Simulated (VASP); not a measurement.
# Sb2S5 (P6/mmm) in VASP: notebook

Sb2S5 is run at these levels: PBE; tasks: single point.

All numbers are computed with VASP 6.6.1; they aren't measurements. Logs are shortened: lines on timing, memory, paths and dates and some standing lists are left out, and cuts for length are marked.

## (1) The cell of the first run

Symmetry: P6/mmm, No. 191, hexagonal system. Conventional cell: a = 5.178 Å, b = 5.178 Å, c = 7.732 Å, α = 90.00°, β = 90.00°, γ = 120.00°. Sb (site symmetry -6m2) has 5 S at 2.88 to 2.99 Å and 3 Sb at 2.99 Å within 3.8 Å. Within 2.6 Å of S (site symmetry 3m) lie 1 S at 1.97 Å. S (site symmetry 6/mmm) has 6 Sb at 2.99 Å within 3.9 Å.

The cell was generated, and may not be a known phase.

## (2) Single point, PBE

INCAR reads:

```
SYSTEM = Sb2S5
PREC = Accurate
ENCUT = 500
EDIFF = 1E-6
ISMEAR = 0
SIGMA = 0.15
LREAL = .FALSE.
LASPH = .TRUE.
NELM = 120
ALGO = Normal
ISIF = 2
LWAVE = .FALSE.
LCHARG = .FALSE.
GGA = PE
NBANDS = 29
GGA_COMPAT = .FALSE.
```

KPOINTS reads:

```
Automatic mesh
0
G
  3 3 2
  0 0 0
```

POSCAR reads:

```
Sb2S5
1.0
    5.1783970070      0.0000000026      0.0000000000
   -2.5891985057      4.4846233577      0.0000000000
    0.0000000000      0.0000000000      7.7320576737
Sb S
2 5
Direct
    0.3333333333      0.6666666667      0.5000000000
    0.6666666667      0.3333333333      0.5000000000
    0.3333333333      0.6666666667      0.1274849905
    0.3333333333      0.6666666667      0.8725150095
    0.6666666667      0.3333333333      0.8725150095
    0.6666666667      0.3333333333      0.1274849905
    0.0000000000      0.0000000000      0.5000000000
```

Potentials or basis: VASP PAW PBE potentials, release 64 (Sb, S).

Run with:

```sh
$ cat potpaw_PBE.64/Sb/POTCAR potpaw_PBE.64/S/POTCAR > POTCAR
$ mpirun -np 1 vasp_std > vasp.out
```

OUTCAR:

```text
SYSTEM = Sb2S5
   PREC = Accurate
   ENCUT = 500
   EDIFF = 1E-6
   ISMEAR = 0
   LREAL = .FALSE.
   LASPH = .TRUE.
   NELM = 120
   ISIF = 2
   GGA = PE

 ion  position               nearest neighbor table
   1  0.333  0.667  0.500-   3 2.88   4 2.88   7 2.99   2 2.99   2 2.99   7 2.99   7 2.99   2 2.99

   2  0.667  0.333  0.500-   5 2.88   6 2.88   7 2.99   1 2.99   1 2.99   7 2.99   7 2.99   1 2.99

   3  0.333  0.667  0.127-   4 1.97   1 2.88
   4  0.333  0.667  0.873-   3 1.97   1 2.88
   5  0.667  0.333  0.873-   6 1.97   2 2.88
   6  0.667  0.333  0.127-   5 1.97   2 2.88
   7  0.000  0.000  0.500-   1 2.99   2 2.99   2 2.99   1 2.99   2 2.99   1 2.99

  LATTYP: Found a hexagonal cell.
 ALAT       =     5.1783970070
 C/A-ratio  =     1.4931372900

  Lattice vectors:

 A1 = (   5.1783970070,   0.0000000026,   0.0000000000)
 A2 = (  -2.5891985057,   4.4846233577,   0.0000000000)
 A3 = (   0.0000000000,   0.0000000000,   7.7320576737)

Analysis of symmetry for initial positions (statically):
=====================================================================
 Subroutine PRICEL returns:
 Original cell was already a primitive cell.

 Routine SETGRP: Setting up the symmetry group for a
 hexagonal supercell.

 Subroutine GETGRP returns: Found 24 space group operations
 (whereof 24 operations were pure point group operations)
 out of a pool of 24 trial point group operations.

The static configuration has the point symmetry D_6h.

Analysis of symmetry for dynamics (positions and initial velocities):
=====================================================================
 Subroutine PRICEL returns:
 Original cell was already a primitive cell.

 Routine SETGRP: Setting up the symmetry group for a
 hexagonal supercell.

 Subroutine GETGRP returns: Found 24 space group operations
 (whereof 24 operations were pure point group operations)
 out of a pool of 24 trial point group operations.

The dynamic configuration has the point symmetry D_6h.

 Subroutine INISYM returns: Found 24 space group operations
 (whereof 24 operations are pure point group operations),
 and found     1 'primitive' translations

----------------------------------------------------------------------------------------

                                     Primitive cell

  volume of cell :     179.5628

  direct lattice vectors                    reciprocal lattice vectors
     5.178397007  0.000000003  0.000000000     0.193109952  0.111492083  0.000000000
    -2.589198506  4.484623358  0.000000000    -0.000000000  0.222984166  0.000000000
     0.000000000  0.000000000  7.732057674     0.000000000  0.000000000  0.129331679

  length of vectors
     5.178397007  5.178397007  7.732057674     0.222984166  0.222984166  0.129331679

  position of ions in fractional coordinates (direct lattice)
     0.333333333  0.666666667  0.500000000
     0.666666667  0.333333333  0.500000000
     0.333333333  0.666666667  0.127484991
     0.333333333  0.666666667  0.872515009
     0.666666667  0.333333333  0.872515009
     0.666666667  0.333333333  0.127484991
     0.000000000  0.000000000  0.500000000

  ion indices of the primitive-cell ions
   primitive index   ion index
                 1           1
                 2           2
                 3           3
                 4           4
                 5           5
                 6           6
                 7           7

----------------------------------------------------------------------------------------

 KPOINTS: Automatic mesh

Automatic generation of k-mesh.
 Grid dimensions read from file:
 generate k-points for:    3    3    2

 Generating k-lattice:

  Cartesian coordinates                     Fractional coordinates (reciprocal lattice)
     0.064369984  0.037164028  0.000000000     0.333333333  0.000000000  0.000000000
    -0.000000000  0.074328055  0.000000000    -0.000000000  0.333333333  0.000000000
     0.000000000  0.000000000  0.064665839     0.000000000  0.000000000  0.500000000

  Length of vectors
     0.074328055  0.074328055  0.064665839

  Shift w.r.t. Gamma in fractional coordinates (k-lattice)
     0.000000000  0.000000000  0.000000000

 Subroutine IBZKPT returns following result:
 ===========================================

 Found      6 irreducible k-points:

 Following reciprocal coordinates:
            Coordinates               Weight
  0.000000  0.000000  0.000000      1.000000
  0.333333  0.000000  0.000000      6.000000
  0.333333  0.333333  0.000000      2.000000
  0.000000  0.000000  0.500000      1.000000
  0.333333  0.000000  0.500000      6.000000
  0.333333  0.333333  0.500000      2.000000
   k-points           NKPTS =      6   k-points in BZ     NKDIM =      6   number of bands    NBANDS=     29
   number of dos      NEDOS =    301   number of ions     NIONS =      7
   total plane-waves  NPLWV =  89600
   dimension x,y,z NGX =    40 NGY =   40 NGZ =   56
   dimension x,y,z NGXF=    80 NGYF=   80 NGZF=  112
   ions per type =               2   5
   NGX,Y,Z   is equivalent  to a cutoff of  12.84, 12.84, 12.04 a.u.
   NGXF,Y,Z  is equivalent  to a cutoff of  25.68, 25.68, 24.08 a.u.
 SYSTEM =  Sb2S5
   PREC   = accura    normal or accurate (medium, high low for compatibility)
   ISTART =      0    job   : 0-new  1-cont  2-samecut
   ICHARG =      2    charge: 1-file 2-atom 10-const
   ISPIN  =      1    spin polarized calculation?
   LNONCOLLINEAR =      F non collinear calculations
   LSORBIT =      F    spin-orbit coupling
   LASPH  =      T    aspherical Exc in radial PAW
   ENCUT  =  500.0 eV  36.75 Ry    6.06 a.u.   9.44  9.44 14.10*2*pi/ulx,y,z
   NELM   =    120;   NELMIN=  2; NELMDL= -5     # of ELM steps
   EDIFF  = 0.1E-05   stopping-criterion for ELM
   LREAL  =      F    real-space projection
   EDIFFG = 0.1E-04   stopping-criterion for IOM
   NSW    =      0    number of steps for IOM
   IBRION =     -1    ionic relax: 0-MD 1-quasi-New 2-CG
   NFREE  =      0    steps in history (QN), initial steepest desc. (CG)
   ISIF   =      2    stress and relaxation
   ISYM   =      2    0-nonsym 1-usesym 2-fastsym
   POTIM  = 0.5000    time-step for ionic-motion
   TEBEG  =    0.0;   TEEND  =   0.0 temperature during run
   PSTRESS=    0.0 pullay stress
   NELECT =      40.0000    total number of electrons
   NUPDOWN=      -1.0000    fix difference up-down
   EMIN   =  10.00;   EMAX   =-10.00  energy-range for DOS
   EFERMI =   0.00;   METHOD = LEGACY
   ISMEAR =     0;   SIGMA  =   0.15  broadening in eV -4-tet -1-fermi 0-gaus
   EFERMI_NEDOS =   21; number of points for ismear=-14 and -15
   IALGO  =     38    algorithm
   IMIX   =      4    mixing-type and parameters
     AMIX     =   0.40;   BMIX     =  1.00
     AMIX_MAG =   1.60;   BMIX_MAG =  1.00
  volume/ion in A,a.u.               =      25.65       173.11
  Fermi-wavevector in a.u.,A,eV,Ry     =   0.992406  1.875375 13.399964  0.984870
  Thomas-Fermi vector in A             =   2.124216
   LORBIT       =      0    0 simple, 1 ext, 2 COOP (PROOUT), +10 PAW based schemes
   GGA     = PE    functional components
   LHFCALC =     F    Hartree Fock is set to
   AEXX    =    0.0000 exact exchange contribution
   IVDW    =     0    specifies the selected vdW correction
   LEPSILON=     F    determine dielectric tensor
   LRPA    =     F    only Hartree local field effects (RPA)
 non-spin polarized calculation
 Gauss-broadening in eV      SIGMA  =   0.15
  energy-cutoff  :      500.00
  volume of cell :      179.56
 maximum number of plane-waves:      4590
 NGX is ok and might be reduce to    40
   NGX = 19   NGY = 19   NGZ = 29

 number of electron      39.9999999 magnetization

 Free energy of the ion-electron system (eV)
  ---------------------------------------------------
  ext. energy  EPLUGINS =         0.00000000
  ---------------------------------------------------
  free energy    TOTEN  =       -26.42673312 eV

  energy without entropy =      -26.35740952  energy(sigma->0) =      -26.39207132

 E-fermi :   4.0967     XC(G=0):  -8.9120

 val. band max:        4.0885272594   @ k =   0.3333   0.0000   0.0000
 cond. band min:       4.6413119219   @ k =   0.3333   0.0000   0.5000
 fundamental gap:      0.5527846625
 Fermi energy:         4.0967126126

 k-point     1 :       0.0000    0.0000    0.0000
  band No.  band energies     occupation
      1     -11.7029      2.00000
      2     -10.2113      2.00000
      3      -8.9028      2.00000
      4      -7.4051      2.00000
      5      -5.5673      2.00000
      6      -5.1709      2.00000
[... 21 lines left out ...]
     28      10.0803      0.00000
     29      11.5434      0.00000

 k-point     2 :       0.3333    0.0000    0.0000
  band No.  band energies     occupation
      1     -11.4260      2.00000
      2     -10.5770      2.00000
      3      -8.3372      2.00000
      4      -7.0810      2.00000
      5      -6.0434      2.00000
      6      -5.9422      2.00000
[... 21 lines left out ...]
     28      10.1566      0.00000
     29      10.3454      0.00000

 k-point     3 :       0.3333    0.3333    0.0000
  band No.  band energies     occupation
      1     -11.0223      2.00000
      2     -11.0223      2.00000
      3      -7.8846      2.00000
      4      -6.5969      2.00000
      5      -6.5969      2.00000
      6      -5.7814      2.00000
[... 21 lines left out ...]
     28      10.4225      0.00000
     29      10.4233      0.00000

 k-point     4 :       0.0000    0.0000    0.5000
  band No.  band energies     occupation
      1     -11.6742      2.00000
      2     -10.2062      2.00000
      3      -9.1416      2.00000
      4      -7.1632      2.00000
      5      -5.7291      2.00000
      6      -4.6411      2.00000
[... 21 lines left out ...]
     28       9.6670      0.00000
     29       9.6670      0.00000

 k-point     5 :       0.3333    0.0000    0.5000
  band No.  band energies     occupation
      1     -11.4051      2.00000
      2     -10.5680      2.00000
      3      -8.5192      2.00000
      4      -7.1904      2.00000
      5      -6.3085      2.00000
      6      -5.1552      2.00000
[... 21 lines left out ...]
     28       8.5481      0.00000
     29       8.8109      0.00000

 k-point     6 :       0.3333    0.3333    0.5000
  band No.  band energies     occupation
      1     -11.0087      2.00000
      2     -11.0087      2.00000
      3      -7.8841      2.00000
      4      -7.0892      2.00000
      5      -7.0892      2.00000
      6      -4.8147      2.00000
[... 21 lines left out ...]
     28       9.4073      0.00000
     29       9.5737      0.00000

------------------------ aborting loop because EDIFF is reached ----------------------------------------

  FORCE on cell =-STRESS in cart. coord.  units (eV):
  Direction    XX          YY          ZZ          XY          YZ          ZX
  --------------------------------------------------------------------------------------
  -------------------------------------------------------------------------------------
  Total       -0.1417498     -0.1417498     -0.5374732     -0.0000000     -0.0000000     -0.0000000
  in kB       -1.2647849     -1.2647849     -4.7956887     -0.0000000     -0.0000000     -0.0000000
  external PRESSURE =      -2.4417528 kB  Pullay stress =       0.0000000 kB

 VOLUME and BASIS-vectors are now :
 -----------------------------------------------------------------------------
  energy-cutoff  :      500.00
  volume of cell :      179.56
      direct lattice vectors                 reciprocal lattice vectors
     5.178397007  0.000000003  0.000000000     0.193109952  0.111492083  0.000000000
    -2.589198506  4.484623358  0.000000000    -0.000000000  0.222984166  0.000000000
     0.000000000  0.000000000  7.732057674     0.000000000  0.000000000  0.129331679

 POSITION                                       TOTAL-FORCE (eV/Angst)
 -----------------------------------------------------------------------------------
     -0.00000      2.98975      3.86603         0.000000      0.000000      0.000000
      2.58920      1.49487      3.86603         0.000000      0.000000     -0.000000
     -0.00000      2.98975      0.98572        -0.000000     -0.000000     -0.201092
     -0.00000      2.98975      6.74634        -0.000000     -0.000000      0.201092
      2.58920      1.49487      6.74634         0.000000      0.000000      0.201092
      2.58920      1.49487      0.98572         0.000000      0.000000     -0.201092
      0.00000      0.00000      3.86603         0.000000      0.000000      0.000000
 -----------------------------------------------------------------------------------
    total drift:                                0.000000     -0.000000     -0.000000

  FREE ENERGIE OF THE ION-ELECTRON SYSTEM (eV)
  ---------------------------------------------------
  free  energy   TOTEN  =       -26.4267331177 eV

  energy  without entropy=      -26.3574095237  energy(sigma->0) =      -26.39207132
```

It took 43 s on 1 thread of Intel Xeon (Emerald Rapids), shared host; peak memory 0.28 GiB.

Results:

```
Free energy            : -26.4267 eV
Pressure               : -0.2 GPa
Largest force          : 0.201 eV/Å
Band gap on the k mesh : zero (bands 20 and 21 overlap by 0.74 eV)
```

Forces in eV/Å, atoms in the order of the input:
```
Sb   0.000  0.000  0.000
Sb   0.000  0.000  0.000
S    0.000  0.000 -0.201
S    0.000  0.000  0.201
S    0.000  0.000  0.201
S    0.000  0.000 -0.201
S    0.000  0.000  0.000
```

Stress tensor (GPa, compression positive):
```
-0.13  0.00  0.00
 0.00 -0.13  0.00
 0.00  0.00 -0.48
```

Levels at points of the mesh, in eV from the Fermi level:
| k point | band 18 | band 19 | band 20 | band 21 | band 22 | band 23 |
| --- | --- | --- | --- | --- | --- | --- |
| (0.00, 0.00, 0.00) | -1.94 | -1.69 | -1.69 | -0.14 | 0.73 | 0.88 |
| (0.00, 0.00, 0.50) | -1.62 | -1.15 | -1.15 | 1.00 | 1.00 | 1.16 |

Caveat: the k points lie up to 0.47 Å⁻¹ apart, too coarse for converged energies and pressures of a metal; spin-orbit coupling is left out, which moves the levels of the heavy elements.

(Part 1 of 2 ends here.)

The gap in the log of VASP goes by the Fermi energy; the results here count the filled bands.